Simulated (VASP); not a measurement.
# MgZn3O4 (Cm) in VASP: single point with PBEsol

Aim: the single point of MgZn3O4 with PBEsol.

Program: VASP 6.6.1. These are calculated values, not measurements. Logs are shortened: lines on timing, memory, paths and dates and some standing lists are left out, and cuts for length are marked.

## (1) The cell of the first run

Symmetry: Cm, No. 8, monoclinic system. Conventional cell: a = 11.795 Å, b = 3.257 Å, c = 5.642 Å, α = 90.00°, β = 118.58°, γ = 90.00°. Mg (site symmetry m) has 4 O at 1.98 Å within 2.6 Å. Zn (site symmetry m) has 4 O at 1.98 Å within 2.6 Å. Within 2.6 Å of Zn (site symmetry m) lie 4 O at 1.98 Å. Within 2.6 Å of Zn (site symmetry m) lie 4 O at 1.98 Å. O (site symmetry m) has 3 Zn at 1.98 Å and 1 Mg at 1.98 Å within 2.6 Å. O (site symmetry m) has 4 Zn at 1.98 Å within 2.6 Å. O (site symmetry m) has 2 Mg at 1.98 Å and 2 Zn at 1.98 Å within 2.6 Å. O (site symmetry m) has 3 Zn at 1.98 Å and 1 Mg at 1.98 Å within 2.6 Å.

## (2) Single point, PBEsol

The input, INCAR:

```
PREC = Accurate
ENCUT = 600
EDIFF = 1E-6
ISMEAR = 0
SIGMA = 0.1
LREAL = False
LASPH = True
NELM = 120
ALGO = Normal
ISIF = 2
LWAVE = False
LCHARG = False
GGA = PS
NBANDS = 41
GGA_COMPAT = False
```

The input, KPOINTS:

```
Automatic mesh
0
Gamma
  6 6 6
```

The input, POSCAR:

```
MgZn3O4
1.0
   -3.2575000000      0.0000000000      0.0000000000
    0.0000000000      5.6421555057      0.0000000000
    1.6287500000     -2.8210777528     -5.1787500000
Mg Zn O
1 3 4
Direct
    0.0000000000      0.3333333300      0.0000000000
    0.5000000000      0.8333333300      0.0000000000
    0.7500000000      0.4166666700      0.5000000000
    0.2500000000      0.9166666700      0.5000000000
    0.8090000000      0.1423333300      0.6180000000
    0.3090000000      0.6423333300      0.6180000000
    0.5590000000      0.2256666700      0.1180000000
    0.0590000000      0.7256666700      0.1180000000
```

Potentials or basis: VASP PAW PBE potentials, release 64 (Mg, Zn, O).

Command:

```bash
$ cat potpaw_PBE.64/Mg/POTCAR potpaw_PBE.64/Zn/POTCAR potpaw_PBE.64/O/POTCAR > POTCAR
$ mpirun -np 1 vasp_std > vasp.out
```

OUTCAR:

```text
PREC = Accurate
   ENCUT = 600
   EDIFF = 1E-6
   ISMEAR = 0
   LREAL = False
   LASPH = True
   NELM = 120
   ISIF = 2
   GGA = PS

 ion  position               nearest neighbor table
   1  0.000  0.333  0.000-   7 1.98   7 1.98   8 1.98   5 1.98   3 3.20   3 3.20   4 3.20   4 3.20
                             3 3.20   4 3.20   2 3.26   2 3.26   2 3.26   2 3.26
   2  0.500  0.833  0.000-   8 1.98   8 1.98   7 1.98   6 1.98   1 3.26   1 3.26   1 3.26   1 3.26

   3  0.750  0.417  0.500-   6 1.98   6 1.98   5 1.98   7 1.98   1 3.20   1 3.20   1 3.20
   4  0.250  0.917  0.500-   5 1.98   5 1.98   6 1.98   8 1.98   1 3.20   1 3.20   1 3.20
   5  0.809  0.142  0.618-   4 1.98   4 1.98   3 1.98   1 1.98
   6  0.309  0.642  0.618-   3 1.98   3 1.98   4 1.98   2 1.98
   7  0.559  0.226  0.118-   1 1.98   1 1.98   2 1.98   3 1.98
   8  0.059  0.726  0.118-   2 1.98   2 1.98   1 1.98   4 1.98

  LATTYP: Found a body centered orthorhombic cell.
 ALAT       =     3.2575000000
 B/A-ratio  =     1.7320508076
 C/A-ratio  =     3.1795855718

  Lattice vectors:

 A1 = (  -1.6287500000,   2.8210777528,   5.1787500000)
 A2 = (   1.6287500000,  -2.8210777529,   5.1787500000)
 A3 = (   1.6287500000,   2.8210777529,  -5.1787500000)

Analysis of symmetry for initial positions (statically):
=====================================================================
 Subroutine PRICEL returns:
 Original cell was already a primitive cell.

 Routine SETGRP: Setting up the symmetry group for a
 body centered orthorhombic supercell.

 Subroutine GETGRP returns: Found  2 space group operations
 (whereof  2 operations were pure point group operations)
 out of a pool of  8 trial point group operations.

The static configuration has the point symmetry C_1h.

Analysis of symmetry for dynamics (positions and initial velocities):
=====================================================================
 Subroutine PRICEL returns:
 Original cell was already a primitive cell.

 Routine SETGRP: Setting up the symmetry group for a
 body centered orthorhombic supercell.

 Subroutine GETGRP returns: Found  2 space group operations
 (whereof  2 operations were pure point group operations)
 out of a pool of  8 trial point group operations.

The dynamic configuration has the point symmetry C_1h.

 Subroutine INISYM returns: Found  2 space group operations
 (whereof  2 operations are pure point group operations),
 and found     1 'primitive' translations

----------------------------------------------------------------------------------------

                                     Primitive cell

  volume of cell :      95.1819

  direct lattice vectors                    reciprocal lattice vectors
    -3.257500000  0.000000000  0.000000000    -0.306983883  0.000000000 -0.096548395
     0.000000000  5.642155506  0.000000000     0.000000000  0.177237228 -0.096548395
     1.628750000 -2.821077753 -5.178750000     0.000000000  0.000000000 -0.193096790

  length of vectors
     3.257500000  5.642155506  6.118068144     0.321808479  0.201828213  0.193096790

  position of ions in fractional coordinates (direct lattice)
     0.000000000  0.333333330  0.000000000
     0.500000000  0.833333330  0.000000000
     0.750000000  0.416666670  0.500000000
     0.250000000  0.916666670  0.500000000
     0.809000000  0.142333330  0.618000000
     0.309000000  0.642333330  0.618000000
     0.559000000  0.225666670  0.118000000
     0.059000000  0.725666670  0.118000000

  ion indices of the primitive-cell ions
   primitive index   ion index
                 1           1
                 2           2
                 3           3
                 4           4
                 5           5
                 6           6
                 7           7
                 8           8

----------------------------------------------------------------------------------------

 KPOINTS: Automatic mesh

Automatic generation of k-mesh.
 Grid dimensions read from file:
 generate k-points for:    6    6    6

 Generating k-lattice:

  Cartesian coordinates                     Fractional coordinates (reciprocal lattice)
    -0.051163981  0.000000000 -0.016091399     0.166666667  0.000000000  0.000000000
     0.000000000  0.029539538 -0.016091399     0.000000000  0.166666667  0.000000000
     0.000000000  0.000000000 -0.032182798     0.000000000  0.000000000  0.166666667

  Length of vectors
     0.053634747  0.033638035  0.032182798

  Shift w.r.t. Gamma in fractional coordinates (k-lattice)
     0.000000000  0.000000000  0.000000000

 Subroutine IBZKPT returns following result:
 ===========================================

 Found     68 irreducible k-points:

 Following reciprocal coordinates:
            Coordinates               Weight
  0.000000  0.000000  0.000000      1.000000
  0.166667  0.000000  0.000000      4.000000
  0.333333  0.000000 -0.000000      4.000000
  0.500000  0.000000 -0.000000      2.000000
  0.000000  0.166667  0.000000      2.000000
  0.000000  0.166667 -0.166667      2.000000
[... 16 lines left out ...]
  0.500000  0.333333 -0.333333      4.000000
 -0.333333  0.333333  0.000000      4.000000
 [... further k-points ...]
   k-points           NKPTS =     68   k-points in BZ     NKDIM =     68   number of bands    NBANDS=     41
   number of dos      NEDOS =    301   number of ions     NIONS =      8
   total plane-waves  NPLWV =  67200
   dimension x,y,z NGX =    28 NGY =   48 NGZ =   50
   dimension x,y,z NGXF=    56 NGYF=   96 NGZF=  100
   ions per type =               1   3   4
   NGX,Y,Z   is equivalent  to a cutoff of  14.29, 14.14, 13.59 a.u.
   NGXF,Y,Z  is equivalent  to a cutoff of  28.58, 28.29, 27.17 a.u.
 SYSTEM =  unknown system
   PREC   = accura    normal or accurate (medium, high low for compatibility)
   ISTART =      0    job   : 0-new  1-cont  2-samecut
   ICHARG =      2    charge: 1-file 2-atom 10-const
   ISPIN  =      1    spin polarized calculation?
   LNONCOLLINEAR =      F non collinear calculations
   LSORBIT =      F    spin-orbit coupling
   LASPH  =      T    aspherical Exc in radial PAW
   ENCUT  =  600.0 eV  44.10 Ry    6.64 a.u.   6.51 11.27 12.22*2*pi/ulx,y,z
   NELM   =    120;   NELMIN=  2; NELMDL= -5     # of ELM steps
   EDIFF  = 0.1E-05   stopping-criterion for ELM
   LREAL  =      F    real-space projection
   EDIFFG = 0.1E-04   stopping-criterion for IOM
   NSW    =      0    number of steps for IOM
   IBRION =     -1    ionic relax: 0-MD 1-quasi-New 2-CG
   NFREE  =      0    steps in history (QN), initial steepest desc. (CG)
   ISIF   =      2    stress and relaxation
   ISYM   =      2    0-nonsym 1-usesym 2-fastsym
   POTIM  = 0.5000    time-step for ionic-motion
   TEBEG  =    0.0;   TEEND  =   0.0 temperature during run
   PSTRESS=    0.0 pullay stress
   NELECT =      62.0000    total number of electrons
   NUPDOWN=      -1.0000    fix difference up-down
   EMIN   =  10.00;   EMAX   =-10.00  energy-range for DOS
   EFERMI =   0.00;   METHOD = LEGACY
   ISMEAR =     0;   SIGMA  =   0.10  broadening in eV -4-tet -1-fermi 0-gaus
   EFERMI_NEDOS =   21; number of points for ismear=-14 and -15
   IALGO  =     38    algorithm
   IMIX   =      4    mixing-type and parameters
     AMIX     =   0.40;   BMIX     =  1.00
     AMIX_MAG =   1.60;   BMIX_MAG =  1.00
  volume/ion in A,a.u.               =      11.90        80.29
  Fermi-wavevector in a.u.,A,eV,Ry     =   1.419125  2.681757 27.400979  2.013915
  Thomas-Fermi vector in A             =   2.540178
   LORBIT       =      0    0 simple, 1 ext, 2 COOP (PROOUT), +10 PAW based schemes
   GGA     = PS    functional components
   LHFCALC =     F    Hartree Fock is set to
   AEXX    =    0.0000 exact exchange contribution
   IVDW    =     0    specifies the selected vdW correction
   LEPSILON=     F    determine dielectric tensor
   LRPA    =     F    only Hartree local field effects (RPA)
 non-spin polarized calculation
 Gauss-broadening in eV      SIGMA  =   0.10
  energy-cutoff  :      600.00
  volume of cell :       95.18
 maximum number of plane-waves:      3218
 NGX is ok and might be reduce to    28

 number of electron      62.0000021 magnetization

 Free energy of the ion-electron system (eV)
  ---------------------------------------------------
  ext. energy  EPLUGINS =         0.00000000
  ---------------------------------------------------
  free energy    TOTEN  =       -41.43038153 eV

  energy without entropy =      -41.43038153  energy(sigma->0) =      -41.43038153

 E-fermi :   1.5320     XC(G=0): -10.8709

 val. band max:        1.0979862342   @ k =   0.0000   0.0000   0.0000
 cond. band min:       2.3184637125   @ k =   0.0000   0.0000   0.0000
 fundamental gap:      1.2204774784
 Fermi energy:         1.5319613061

 k-point     1 :       0.0000    0.0000    0.0000
  band No.  band energies     occupation
      1     -16.5775      2.00000
      2     -15.8762      2.00000
      3     -15.7573      2.00000
      4     -15.5521      2.00000
      5      -4.7417      2.00000
      6      -4.5245      2.00000
[... 33 lines left out ...]
     40      12.9879      0.00000
     41      14.0241      0.00000

 k-point     2 :       0.1667    0.0000    0.0000
  band No.  band energies     occupation
      1     -16.4582      2.00000
      2     -15.8471      2.00000
      3     -15.7261      2.00000
      4     -15.5254      2.00000
      5      -4.5608      2.00000
      6      -4.4206      2.00000
[... 33 lines left out ...]
     40      11.7927      0.00000
     41      12.7320      0.00000

 k-point     3 :       0.3333    0.0000   -0.0000
  band No.  band energies     occupation
      1     -16.1784      2.00000
      2     -15.7911      2.00000
      3     -15.6742      2.00000
      4     -15.4881      2.00000
      5      -4.5216      2.00000
      6      -4.3611      2.00000
[... 33 lines left out ...]
     40      10.5802      0.00000
     41      11.8790      0.00000

 k-point     4 :       0.5000    0.0000   -0.0000
  band No.  band energies     occupation
      1     -15.9843      2.00000
      2     -15.7858      2.00000
      3     -15.6640      2.00000
      4     -15.4786      2.00000
      5      -4.4576      2.00000
      6      -4.3768      2.00000
[... 825 lines left out ...]
     40      11.7663      0.00000
     41      12.1532      0.00000

 k-point    23 :       0.5000    0.3333   -0.3333
  band No.  band energies     occupation
      1     -15.9818      2.00000
      2     -15.7740      2.00000
      3     -15.6708      2.00000
      4     -15.4784      2.00000
      5      -4.6789      2.00000
      6      -4.5346      2.00000
[... 33 lines left out ...]
     40      11.7534      0.00000
     41      12.1519      0.00000

 k-point    24 :      -0.3333    0.3333    0.0000
  band No.  band energies     occupation
      1     -16.1311      2.00000
      2     -15.8249      2.00000
      3     -15.6765      2.00000
      4     -15.4979      2.00000
      5      -4.6063      2.00000
      6      -4.5483      2.00000
[... 33 lines left out ...]
     40      11.4711      0.00000
     41      11.9028      0.00000

 [... further k-points ...]

------------------------ aborting loop because EDIFF is reached ----------------------------------------

  FORCE on cell =-STRESS in cart. coord.  units (eV):
  Direction    XX          YY          ZZ          XY          YZ          ZX
  --------------------------------------------------------------------------------------
  -------------------------------------------------------------------------------------
  Total       -0.5351060     -0.7935205      0.0903633      0.0000000     -0.0047517      0.0000000
  in kB       -9.0073281    -13.3571657      1.5210662      0.0000000     -0.0799844      0.0000000
  external PRESSURE =      -6.9478092 kB  Pullay stress =       0.0000000 kB

 VOLUME and BASIS-vectors are now :
 -----------------------------------------------------------------------------
  energy-cutoff  :      600.00
  volume of cell :       95.18
      direct lattice vectors                 reciprocal lattice vectors
    -3.257500000  0.000000000  0.000000000    -0.306983883  0.000000000 -0.096548395
     0.000000000  5.642155506  0.000000000     0.000000000  0.177237228 -0.096548395
     1.628750000 -2.821077753 -5.178750000     0.000000000  0.000000000 -0.193096790

 POSITION                                       TOTAL-FORCE (eV/Angst)
 -----------------------------------------------------------------------------------
      0.00000      1.88072      0.00000        -0.000000     -0.146016     -0.135778
     -1.62875      4.70180      0.00000         0.000000      0.121833     -0.208444
     -1.62875      0.94036     -2.58937        -0.000000     -0.124007      0.105729
      0.00000      3.76144     -2.58937        -0.000000      0.124851      0.055261
     -1.62875     -0.94036     -3.20047         0.000000      0.007704     -0.121270
      0.00000      1.88072     -3.20047         0.000000     -0.002099      0.072799
     -1.62875      0.94036     -0.61109        -0.000000      0.129421      0.132767
      0.00000      3.76144     -0.61109        -0.000000     -0.111687      0.098937
 -----------------------------------------------------------------------------------
    total drift:                               -0.000066      0.000922      0.000567

  FREE ENERGIE OF THE ION-ELECTRON SYSTEM (eV)
  ---------------------------------------------------
  free  energy   TOTEN  =       -41.4303815310 eV

  energy  without entropy=      -41.4303815310  energy(sigma->0) =      -41.43038153
```

It took 8.1 min on 1 thread of Oxide Virtual Turin-like, shared host; peak memory 0.39 GiB.

What came out:

| Item | Value |
| --- | --- |
| Free energy | -41.4304 eV |
| Pressure | -0.7 GPa |
| Largest force | 0.241 eV/Å |
| Band gap on the k mesh | 1.22 eV |

Forces on the atoms (eV/Å):
```
Mg   0.000 -0.146 -0.136
Zn   0.000  0.122 -0.208
Zn   0.000 -0.124  0.106
Zn   0.000  0.125  0.055
O    0.000  0.008 -0.121
O    0.000 -0.002  0.073
O    0.000  0.129  0.133
O    0.000 -0.112  0.099
```

Stress tensor (GPa, compression positive):
```
-0.90  0.00  0.00
 0.00 -1.34 -0.01
 0.00 -0.01  0.15
```

Caveat: the PAW data sets were made with another functional, which shifts forces and pressure a little.
